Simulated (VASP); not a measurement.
# Si10H4Cl in VASP: relaxation of the atoms with LDA

Aim: the relaxation of the atoms of Si10H4Cl with LDA.

All numbers are computed with VASP 6.6.1; they aren't measurements. Logs are shortened: lines on timing, memory, paths and dates and some standing lists are left out, and cuts for length are marked.

## 1. The cell of the first run

The cell holds a slab with vacuum, 30 atoms: a = 7.679 Å, b = 7.679 Å, c = 19.256 Å, α = 90.00°, β = 90.00°, γ = 90.00°.

## 2. Relaxation of the atoms, LDA

The input, INCAR:

```
  PREC = Accurate
  ENCUT = 450
  EDIFF = 1E-7
  ISMEAR = 0
  SIGMA = 0.05
  LREAL = False
  LASPH = True
  NELM = 120
  ALGO = Normal
  ISIF = 2
  LWAVE = False
  LCHARG = False
  IBRION = 2
  NSW = 80
  EDIFFG = -0.03
  GGA_COMPAT = False
  NELMIN = 4
  NELMDL = -8
  NCORE = 4
```

The input, KPOINTS:

```
Automatic mesh
0
Gamma
  2 2 1
```

The input, POSCAR:

```
Si10H4Cl
1.0
    7.6791800000      0.0000000000      0.0000000000
    0.0000000000      7.6791800000      0.0000000000
    0.0000000000      0.0000000000     19.2555000000
H Si Cl
8 20 2
Selective dynamics
Direct
    0.4093920100      0.0000000000      0.0519332100  F F F
    0.0906079700      0.0000000000      0.0519332100  F F F
    0.9093919800      0.0000000000      0.0519332100  F F F
    0.5906079500      0.0000000000      0.0519332100  F F F
    0.4093920100      0.4999999800      0.0519332100  F F F
    0.0906079700      0.4999999800      0.0519332100  F F F
    0.9093919800      0.4999999800      0.0519332100  F F F
    0.5906079500      0.4999999800      0.0519332100  F F F
    0.2499999900      0.0000000000      0.0968814100  F F F
    0.7499999700      0.0000000000      0.0968814100  F F F
    0.2499999900      0.4999999800      0.0968814100  F F F
    0.7499999700      0.4999999800      0.0968814100  F F F
    0.2499999900      0.2499999900      0.1673807500  T T T
    0.7499999700      0.2499999900      0.1673807500  T T T
    0.2499999900      0.7499999700      0.1673807500  T T T
    0.7499999700      0.7499999700      0.1673807500  T T T
    0.0000000000      0.2499999900      0.2378800900  T T T
    0.4999999800      0.2499999900      0.2378800900  T T T
    0.0000000000      0.7499999700      0.2378800900  T T T
    0.4999999800      0.7499999700      0.2378800900  T T T
    0.0000000000      0.0000000000      0.3083794200  T T T
    0.4999999800      0.0000000000      0.3083794200  T T T
    0.0000000000      0.4999999800      0.3083794200  T T T
    0.4999999800      0.4999999800      0.3083794200  T T T
    0.2499999900      0.0969068900      0.3768014300  T T T
    0.7499999700      0.0969068900      0.3768014300  T T T
    0.2499999900      0.4030930900      0.3581054800  T T T
    0.7499999700      0.4030930900      0.3581054800  T T T
    0.7499999700      0.0969068900      0.4900158400  T T T
    1.0833332800      0.3010310200      0.4401599500  T T T
```

Potentials or basis: VASP PAW LDA potentials, release 64 (H, Si, Cl).

Started as:

```console
> cat potpaw_LDA.64/H/POTCAR potpaw_LDA.64/Si/POTCAR potpaw_LDA.64/Cl/POTCAR > POTCAR
> mpirun -np 4 vasp_std > vasp.out
```

OUTCAR:

```text
PREC = Accurate
   ENCUT = 450
   EDIFF = 1E-7
   ISMEAR = 0
   LREAL = False
   LASPH = True
   NELM = 120
   ISIF = 2
   IBRION = 2
   NSW = 80
   EDIFFG = -0.03
   NELMIN = 4
   NELMDL = -8

 ion  position               nearest neighbor table
   1  0.409  0.000  0.052-   9 1.50
   2  0.091  0.000  0.052-   9 1.50
   3  0.909  0.000  0.052-  10 1.50
   4  0.591  0.000  0.052-  10 1.50
   5  0.409  0.500  0.052-  11 1.50
   6  0.091  0.500  0.052-  11 1.50
   7  0.909  0.500  0.052-  12 1.50
   8  0.591  0.500  0.052-  12 1.50
   9  0.250  0.000  0.097-   1 1.50   2 1.50  13 2.35  15 2.35
  10  0.750  0.000  0.097-   3 1.50   4 1.50  14 2.35  16 2.35
  11  0.250  0.500  0.097-   5 1.50   6 1.50  13 2.35  15 2.35
  12  0.750  0.500  0.097-   7 1.50   8 1.50  14 2.35  16 2.35
  13  0.250  0.250  0.167-   9 2.35  11 2.35  17 2.35  18 2.35
  14  0.750  0.250  0.167-  10 2.35  12 2.35  18 2.35  17 2.35
[... 11 lines left out ...]
  26  0.750  0.097  0.377-  29 2.18  28 2.38  22 2.44  21 2.44
  27  0.250  0.403  0.358-  30 2.18  24 2.27  23 2.27  25 2.38
  28  0.750  0.403  0.358-  24 2.27  23 2.27  26 2.38
  29  0.750  0.097  0.490-  26 2.18
  30  0.083  0.301  0.440-  27 2.18  25 2.36

  LATTYP: Found a simple tetragonal cell.
 ALAT       =     7.6791800000
 C/A-ratio  =     2.5074942898

  Lattice vectors:

 A1 = (   7.6791800000,   0.0000000000,   0.0000000000)
 A2 = (   0.0000000000,   7.6791800000,   0.0000000000)
 A3 = (   0.0000000000,   0.0000000000,  19.2555000000)

Analysis of symmetry for initial positions (statically):
=====================================================================
 Subroutine PRICEL returns:
 Original cell was already a primitive cell.

 Routine SETGRP: Setting up the symmetry group for a
 simple tetragonal supercell.

 Subroutine GETGRP returns: Found  1 space group operations
 (whereof  1 operations were pure point group operations)
 out of a pool of 16 trial point group operations.

The static configuration has the point symmetry C_1 .

Analysis of symmetry for dynamics (positions and initial velocities):
=====================================================================
 Subroutine PRICEL returns:
 Original cell was already a primitive cell.

 Routine SETGRP: Setting up the symmetry group for a
 simple tetragonal supercell.

 Subroutine GETGRP returns: Found  1 space group operations
 (whereof  1 operations were pure point group operations)
 out of a pool of 16 trial point group operations.

The dynamic configuration has the point symmetry C_1 .

Analysis of constrained symmetry for selective dynamics:
=====================================================================
 Subroutine PRICEL returns:
 Original cell was already a primitive cell.

 Routine SETGRP: Setting up the symmetry group for a
 simple tetragonal supercell.

 Subroutine GETGRP returns: Found  1 space group operations
 (whereof  1 operations were pure point group operations)
 out of a pool of 16 trial point group operations.

The constrained configuration has the point symmetry C_1 .

 Subroutine INISYM returns: Found  1 space group operations
 (whereof  1 operations are pure point group operations),
 and found     1 'primitive' translations

----------------------------------------------------------------------------------------

                                     Primitive cell

  volume of cell :    1135.4931

  direct lattice vectors                    reciprocal lattice vectors
     7.679180000  0.000000000  0.000000000     0.130222237  0.000000000  0.000000000
     0.000000000  7.679180000  0.000000000     0.000000000  0.130222237  0.000000000
     0.000000000  0.000000000 19.255500000     0.000000000  0.000000000  0.051933214

  length of vectors
     7.679180000  7.679180000 19.255500000     0.130222237  0.130222237  0.051933214

  position of ions in fractional coordinates (direct lattice)
[... 72 lines left out ...]
 Generating k-lattice:

  Cartesian coordinates                     Fractional coordinates (reciprocal lattice)
     0.065111119  0.000000000  0.000000000     0.500000000  0.000000000  0.000000000
     0.000000000  0.065111119  0.000000000     0.000000000  0.500000000  0.000000000
     0.000000000  0.000000000  0.051933214     0.000000000  0.000000000  1.000000000

  Length of vectors
     0.065111119  0.065111119  0.051933214

  Shift w.r.t. Gamma in fractional coordinates (k-lattice)
     0.000000000  0.000000000  0.000000000

 Subroutine IBZKPT returns following result:
 ===========================================

 Found      4 irreducible k-points:

 Following reciprocal coordinates:
            Coordinates               Weight
  0.000000  0.000000  0.000000      1.000000
  0.500000  0.000000  0.000000      1.000000
  0.000000  0.500000  0.000000      1.000000
  0.500000  0.500000  0.000000      1.000000
   k-points           NKPTS =      4   k-points in BZ     NKDIM =      4   number of bands    NBANDS=     67
   number of dos      NEDOS =    301   number of ions     NIONS =     30
   total plane-waves  NPLWV = 408240
   dimension x,y,z NGX =    54 NGY =   54 NGZ =  140
   dimension x,y,z NGXF=   108 NGYF=  108 NGZF=  280
   ions per type =               8  20   2
   NGX,Y,Z   is equivalent  to a cutoff of  11.69, 11.69, 12.09 a.u.
   NGXF,Y,Z  is equivalent  to a cutoff of  23.38, 23.38, 24.17 a.u.
 SYSTEM =  unknown system
   PREC   = accura    normal or accurate (medium, high low for compatibility)
   ISTART =      0    job   : 0-new  1-cont  2-samecut
   ICHARG =      2    charge: 1-file 2-atom 10-const
   ISPIN  =      1    spin polarized calculation?
   LNONCOLLINEAR =      F non collinear calculations
   LSORBIT =      F    spin-orbit coupling
   LASPH  =      T    aspherical Exc in radial PAW
   ENCUT  =  450.0 eV  33.07 Ry    5.75 a.u.  13.28 13.28 33.31*2*pi/ulx,y,z
   NELM   =    120;   NELMIN=  4; NELMDL= -8     # of ELM steps
   EDIFF  = 0.1E-06   stopping-criterion for ELM
   LREAL  =      F    real-space projection
   EDIFFG = -.3E-01   stopping-criterion for IOM
   NSW    =     80    number of steps for IOM
   IBRION =      2    ionic relax: 0-MD 1-quasi-New 2-CG
   NFREE  =      1    steps in history (QN), initial steepest desc. (CG)
   ISIF   =      2    stress and relaxation
   ISYM   =      2    0-nonsym 1-usesym 2-fastsym
   POTIM  = 0.5000    time-step for ionic-motion
   TEBEG  =    0.0;   TEEND  =   0.0 temperature during run
   PSTRESS=    0.0 pullay stress
   NELECT =     102.0000    total number of electrons
   NUPDOWN=      -1.0000    fix difference up-down
   EMIN   =  10.00;   EMAX   =-10.00  energy-range for DOS
   EFERMI =   0.00;   METHOD = LEGACY
   ISMEAR =     0;   SIGMA  =   0.05  broadening in eV -4-tet -1-fermi 0-gaus
   EFERMI_NEDOS =   21; number of points for ismear=-14 and -15
   IALGO  =     38    algorithm
   IMIX   =      4    mixing-type and parameters
     AMIX     =   0.40;   BMIX     =  1.00
     AMIX_MAG =   1.60;   BMIX_MAG =  1.00
  volume/ion in A,a.u.               =      37.85       255.42
  Fermi-wavevector in a.u.,A,eV,Ry     =   0.733185  1.385518  7.313945  0.537560
  Thomas-Fermi vector in A             =   1.825831
   LORBIT       =      0    0 simple, 1 ext, 2 COOP (PROOUT), +10 PAW based schemes
   GGA     = CA    functional components
   LHFCALC =     F    Hartree Fock is set to
   AEXX    =    0.0000 exact exchange contribution
   IVDW    =     0    specifies the selected vdW correction
   LEPSILON=     F    determine dielectric tensor
   LRPA    =     F    only Hartree local field effects (RPA)
 conjugate gradient relaxation of ions
 non-spin polarized calculation
 Gauss-broadening in eV      SIGMA  =   0.05
  energy-cutoff  :      450.00
  volume of cell :     1135.49
 maximum number of plane-waves:     24676
 NGX is ok and might be reduce to    54

--------------------------------------- Ionic step        1  -------------------------------------------

 number of electron     102.0000016 magnetization

 Free energy of the ion-electron system (eV)
  ---------------------------------------------------
  ext. energy  EPLUGINS =         0.00000000
  ---------------------------------------------------
  free energy    TOTEN  =      -145.39300120 eV

  energy without entropy =     -145.37268119  energy(sigma->0) =     -145.38284120

------------------------ aborting loop because EDIFF is reached ----------------------------------------

  FORCE on cell =-STRESS in cart. coord.  units (eV):
  Direction    XX          YY          ZZ          XY          YZ          ZX
  --------------------------------------------------------------------------------------
  -------------------------------------------------------------------------------------
  Total       13.9800009     -4.4048505     -6.6825821     -1.5198183     -1.9790278     -1.4012363
  in kB       19.7257392     -6.2152307     -9.4291033     -2.1444590     -2.7924023     -1.9771402
  external PRESSURE =       1.3604684 kB  Pullay stress =       0.0000000 kB
[... 173 lines left out ...]
  FREE ENERGIE OF THE ION-ELECTRON SYSTEM (eV)
  ---------------------------------------------------
  free  energy   TOTEN  =      -146.1228315918 eV

  energy  without entropy=     -146.1055779628  energy(sigma->0) =     -146.11420478

[... ionic steps 4 to 57 ...]

--------------------------------------- Ionic step       58  -------------------------------------------

 number of electron     102.0000010 magnetization

------------------------ aborting loop because EDIFF is reached ----------------------------------------
[... 123 lines left out ...]
--------------------------------------- Ionic step       60  -------------------------------------------

 number of electron     102.0000010 magnetization

 Free energy of the ion-electron system (eV)
  ---------------------------------------------------
  ext. energy  EPLUGINS =         0.00000000
  ---------------------------------------------------
  free energy    TOTEN  =      -147.68337310 eV

  energy without entropy =     -147.67798630  energy(sigma->0) =     -147.68067970

 E-fermi :  -0.8263     XC(G=0):  -4.7516

 val. band max:       -0.8753904035   @ k =   0.5000   0.5000   0.0000
 cond. band min:      -0.7771970631   @ k =   0.0000   0.0000   0.0000
 fundamental gap:      0.0981933404
 Fermi energy:        -0.8263085576

 k-point     1 :       0.0000    0.0000    0.0000
  band No.  band energies     occupation
      1     -16.6734      2.00000
      2     -16.5174      2.00000
      3     -12.6511      2.00000
      4     -11.4258      2.00000
      5     -10.7844      2.00000
      6     -10.7025      2.00000
[... 253 lines left out ...]
     62       2.3904      0.00000
     63       2.4995      0.00000
 [bands above 63 left out]

------------------------ aborting loop because EDIFF is reached ----------------------------------------

  FORCE on cell =-STRESS in cart. coord.  units (eV):
  Direction    XX          YY          ZZ          XY          YZ          ZX
  --------------------------------------------------------------------------------------
  -------------------------------------------------------------------------------------
  Total       11.6682829     -3.0666099     -0.0824230     -0.0131764     -0.4242438     -0.1555173
  in kB       16.4639121     -4.3269773     -0.1162986     -0.0185918     -0.5986067     -0.2194345
  external PRESSURE =       4.0068787 kB  Pullay stress =       0.0000000 kB
[... 45 lines left out ...]
  FREE ENERGIE OF THE ION-ELECTRON SYSTEM (eV)
  ---------------------------------------------------
  free  energy   TOTEN  =      -147.6833731025 eV

  energy  without entropy=     -147.6779863021  energy(sigma->0) =     -147.68067970

 reached required accuracy - stopping structural energy minimisation
```

Run time: 1.6 h. Hardware: 4 MPI ranks of AMD EPYC 7R43 (Zen 3), shared host; peak memory 0.29 GiB.

Results:

```
Free energy               : -147.6834 eV
Energy gained by relaxing : 76.3 meV/atom
Ionic steps               : 60
Band gap on the k mesh    : 0.10 eV (least direct gap 0.37 eV)
```

The path:
```csv
step,energy change (eV),largest force on free atoms (eV/Å),pressure (GPa)
1,0.0000,2.1272,0.14
3,-0.7298,1.0937,0.19
5,-0.9670,0.9575,0.31
7,-1.2186,0.9508,0.34
9,-1.4386,0.8344,0.52
11,-1.6048,0.6304,0.53
13,-1.7040,0.6716,0.52
15,-1.8634,0.9602,0.66
17,-2.0029,0.6008,0.60
19,-2.0724,0.5486,0.60
21,-2.1249,0.7658,0.69
23,-2.1773,0.4000,0.68
25,-2.2182,0.2866,0.69
27,-2.2413,0.1703,0.65
29,-2.2522,0.2025,0.61
31,-2.2595,0.1644,0.60
33,-2.2644,0.1201,0.56
35,-2.2699,0.1449,0.54
37,-2.2733,0.1071,0.51
39,-2.2771,0.1006,0.51
41,-2.2800,0.0977,0.50
43,-2.2817,0.0853,0.48
45,-2.2830,0.0607,0.47
47,-2.2843,0.0535,0.45
49,-2.2854,0.0440,0.45
51,-2.2865,0.0635,0.44
53,-2.2876,0.0555,0.43
55,-2.2886,0.0608,0.43
57,-2.2895,0.0678,0.41
59,-2.2901,0.0457,0.41
60,-2.2904,0.0223,0.40
```

Final structure:
```
H Si Cl
1.0
     7.67918    0.00000    0.00000
     0.00000    7.67918    0.00000
     0.00000    0.00000   19.25550
H Si Cl
8 20 2
Direct
  0.40939 0.00000 0.05193
  0.09061 0.00000 0.05193
  0.90939 0.00000 0.05193
  0.59061 0.00000 0.05193
  0.40939 0.50000 0.05193
  0.09061 0.50000 0.05193
  0.90939 0.50000 0.05193
  0.59061 0.50000 0.05193
  0.25000 0.00000 0.09688
  0.75000 0.00000 0.09688
  0.25000 0.50000 0.09688
  0.75000 0.50000 0.09688
  0.25134 0.25094 0.16322
  0.75151 0.24893 0.16307
  0.25077 0.75048 0.16879
  0.75081 0.75058 0.16713
  0.00206 0.25839 0.23075
  0.50090 0.25868 0.23038
  0.99804 0.74898 0.23925
  0.50370 0.74904 0.23912
  0.98723 0.01029 0.30374
  0.51412 0.01068 0.30334
  0.98371 0.49372 0.30672
  0.51926 0.49368 0.30642
  0.25066 0.11947 0.33526
  0.75037 0.12565 0.36781
  0.25165 0.42479 0.35854
  0.75110 0.43401 0.38312
  0.74894 0.99803 0.46270
  0.25394 0.46266 0.46455
```

Caveat: there is no dipole correction, which matters where the two faces differ.
